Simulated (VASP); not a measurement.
# TiSi4Ni3 (R3) in VASP: a series of runs, part 2 of 2

VASP 6.6.1. Earlier steps stand in the parts before.

## 3. Relaxation of cell and atoms, PBE

INCAR reads:

```
ALGO = Normal
EDIFF = 1E-6
EDIFFG = -0.04
ENCUT = 600
GGA = PE
IBRION = 2
ISIF = 3
ISMEAR = 0
LASPH = True
LCHARG = False
LREAL = False
LWAVE = False
NELM = 80
NSW = 90
PREC = Accurate
SIGMA = 0.1
```

KPOINTS reads:

```
k-points
0
Gamma
  6 6 6
```

POSCAR reads:

```
TiSi4Ni3
1.0
    3.2189579327      1.8584662290      2.8010475111
   -3.2189579327      1.8584662290      2.8010475111
    0.0000000000     -3.7169324579      2.8010475111
Ti Si Ni
1 4 3
Direct
    0.3609889057      0.3609889057      0.3609889057
    0.3340291878      0.8571899161      0.1532092215
    0.1532092215      0.3340291878      0.8571899161
    0.8571899161      0.1532092215      0.3340291878
    0.6590957120      0.6590957120      0.6590957120
    0.6487593191      0.1291492516      0.8575690992
    0.8575690992      0.6487593191      0.1291492516
    0.1291492516      0.8575690992      0.6487593191
```

Potentials or basis: VASP PAW PBE potentials, release 64 (Ti_sv, Si, Ni).

Started as:

```
> cat potpaw_PBE.64/Ti_sv/POTCAR potpaw_PBE.64/Si/POTCAR potpaw_PBE.64/Ni/POTCAR > POTCAR
> mpirun -np 1 vasp_std > vasp.out
```

OUTCAR:

```text
EDIFF = 1E-6
   EDIFFG = -0.04
   ENCUT = 600
   GGA = PE
   IBRION = 2
   ISIF = 3
   ISMEAR = 0
   LASPH = True
   LREAL = False
   NELM = 80
   NSW = 90
   PREC = Accurate

 ion  position               nearest neighbor table
   1  0.361  0.361  0.361-   4 2.47   3 2.47   2 2.47   5 2.51   3 2.58   2 2.58   4 2.58   6 2.87
                             8 2.87   7 2.87   7 2.88   6 2.88   8 2.88
   2  0.334  0.857  0.153-   6 2.34   8 2.46   1 2.47   7 2.47   8 2.57   7 2.58   1 2.58   4 2.68
                             3 2.68   5 2.86   5 2.95   3 3.02   4 3.02
   3  0.153  0.334  0.857-   7 2.34   6 2.46   1 2.47   8 2.47   6 2.57   8 2.58   1 2.58   2 2.68
                             4 2.68   5 2.86   5 2.95   4 3.02   2 3.02
   4  0.857  0.153  0.334-   8 2.34   7 2.46   1 2.47   6 2.47   7 2.57   6 2.58   1 2.58   2 2.68
                             3 2.68   5 2.86   5 2.95   3 3.02   2 3.02
   5  0.659  0.659  0.659-   7 2.41   6 2.41   8 2.41   1 2.51   8 2.60   7 2.60   6 2.60   3 2.86
                             2 2.86   4 2.86   2 2.95   4 2.95   3 2.95
   6  0.649  0.129  0.858-   2 2.34   5 2.41   3 2.46   4 2.47   3 2.57   4 2.58   5 2.60   8 2.69
                             7 2.69   1 2.87   1 2.88   7 2.99   8 2.99
   7  0.858  0.649  0.129-   3 2.34   5 2.41   4 2.46   2 2.47   4 2.57   2 2.58   5 2.60   6 2.69
                             8 2.69   1 2.87   1 2.88   8 2.99   6 2.99
   8  0.129  0.858  0.649-   4 2.34   5 2.41   2 2.46   3 2.47   2 2.57   3 2.58   5 2.60   6 2.69
                             7 2.69   1 2.87   1 2.88   7 2.99   6 2.99

  LATTYP: Found a trigonal (rhomboedric) cell.
 ALAT       =     4.6541867234
 COS(alpha) =     0.0433061284
[... 204 lines left out ...]
  in kB       -2.1132375     -2.1132375     14.2140032      0.0000014      0.0000000     -0.0000000
  external PRESSURE =       3.3291761 kB  Pullay stress =       0.0000000 kB
[... 197 lines left out ...]
--------------------------------------- Ionic step        6  -------------------------------------------

 number of electron      57.9999998 magnetization

 Free energy of the ion-electron system (eV)
  ---------------------------------------------------
  ext. energy  EPLUGINS =         0.00000000
  ---------------------------------------------------
  free energy    TOTEN  =       -49.04455964 eV

  energy without entropy =      -49.02558469  energy(sigma->0) =      -49.03507216

 E-fermi :  10.4934     XC(G=0): -12.1728

 val. band max:       10.4674645744   @ k =   0.3333  -0.1667  -0.3333
 cond. band min:      10.5032146028   @ k =  -0.3333   0.3333   0.1667
 fundamental gap:      0.0357500284
 Fermi energy:        10.4933905060

 k-point     1 :       0.0000    0.0000    0.0000
  band No.  band energies     occupation
      1     -45.6973      2.00000
      2     -22.0614      2.00000
      3     -22.0614      2.00000
      4     -22.0331      2.00000
      5      -2.2806      2.00000
      6       2.4644      2.00000
[... 877 lines left out ...]
     33      12.6235      0.00000
     34      13.3363      0.00000

 [... further k-points ...]

------------------------ aborting loop because EDIFF is reached ----------------------------------------

  FORCE on cell =-STRESS in cart. coord.  units (eV):
  Direction    XX          YY          ZZ          XY          YZ          ZX
  --------------------------------------------------------------------------------------
  -------------------------------------------------------------------------------------
  Total        0.0452665      0.0452665     -0.0149602      0.0000002     -0.0000000      0.0000000
  in kB        0.7210885      0.7210885     -0.2383140      0.0000029     -0.0000000      0.0000000
  external PRESSURE =       0.4012877 kB  Pullay stress =       0.0000000 kB
[... 23 lines left out ...]
  FREE ENERGIE OF THE ION-ELECTRON SYSTEM (eV)
  ---------------------------------------------------
  free  energy   TOTEN  =       -49.0445596424 eV

  energy  without entropy=      -49.0255846852  energy(sigma->0) =      -49.03507216

 reached required accuracy - stopping structural energy minimisation
```

OSZICAR:

```text
N       E                     dE             d eps       ncg     rms          rms(c)
DAV:   1     0.489257492057E+03    0.48926E+03   -0.28943E+04  2720   0.221E+03
DAV:   2    -0.181679049229E+01   -0.49107E+03   -0.48346E+03  2720   0.494E+02
DAV:   3    -0.519268631908E+02   -0.50110E+02   -0.48668E+02  3908   0.160E+02
DAV:   4    -0.559755670746E+02   -0.40487E+01   -0.40013E+01  4296   0.391E+01
[... 53 lines left out ...]
DAV:   2    -0.490445815295E+02   -0.37140E-03   -0.48485E-03  3410   0.552E-01    0.381E-02
DAV:   3    -0.490445699916E+02    0.11538E-04   -0.28745E-04  3826   0.203E-01    0.309E-02
DAV:   4    -0.490445666646E+02    0.33270E-05   -0.10400E-04  4328   0.121E-01    0.228E-02
DAV:   5    -0.490445599773E+02    0.66873E-05   -0.45322E-05  4352   0.581E-02    0.619E-03
DAV:   6    -0.490445596424E+02    0.33486E-06   -0.50767E-06  2874   0.187E-02
   6 F= -.49044560E+02 E0= -.49035072E+02  d E =-.585316E-03
```

Wall time 11 min (1 thread of AMD EPYC 7R43 (Zen 3), shared host); peak memory 0.3 GiB.

What came out:

| Item | Value |
| --- | --- |
| Free energy | -49.0446 eV |
| Relaxed volume | 12.57 Å³/atom |
| Relaxed cell | a = 4.657 Å, b = 4.657 Å, c = 4.657 Å, α = 86.93°, β = 86.93°, γ = 86.93° |
| Space group after relaxing (to 0.1 Å) | R3 (No. 146) |
| Energy gained by relaxing | 0.8 meV/atom |
| Ionic steps | 6 |
| Pressure after relaxing | 0.0 GPa |
| Largest force after relaxing | 0.031 eV/Å |
| Band gap on the k mesh | zero (bands 29 and 30 overlap by 0.46 eV) |

Forces in eV/Å, atoms in the order of the input:
```
Ti   0.000  0.000 -0.001
Si  -0.029 -0.004 -0.011
Si   0.018 -0.023 -0.011
Si   0.011  0.027 -0.011
Si   0.000  0.000 -0.018
Ni   0.018  0.010  0.017
Ni  -0.018  0.011  0.017
Ni   0.000 -0.021  0.017
```

Step by step:
```csv
step,energy change (eV),largest force (eV/Å),pressure (GPa),volume (Å³)
1,0.0000,0.0820,0.33,100.54
2,-0.0031,0.0549,-0.42,100.92
3,-0.0033,0.0653,-0.65,101.04
4,-0.0054,0.0644,-0.09,100.68
5,-0.0054,0.0644,0.03,100.60
6,-0.0060,0.0310,0.04,100.58
```

Final structure:
```
Ti Si Ni
1.0
     3.20348    1.84953    2.82921
    -3.20348    1.84953    2.82921
     0.00000   -3.69906    2.82921
Ti Si Ni
1 4 3
Direct
  0.36157 0.36157 0.36157
  0.33268 0.85795 0.15222
  0.15222 0.33268 0.85795
  0.85795 0.15222 0.33268
  0.65881 0.65881 0.65881
  0.64933 0.12931 0.85811
  0.85811 0.64933 0.12931
  0.12931 0.85811 0.64933
```

The gap in the log of VASP goes by the Fermi energy; the results here count the filled bands.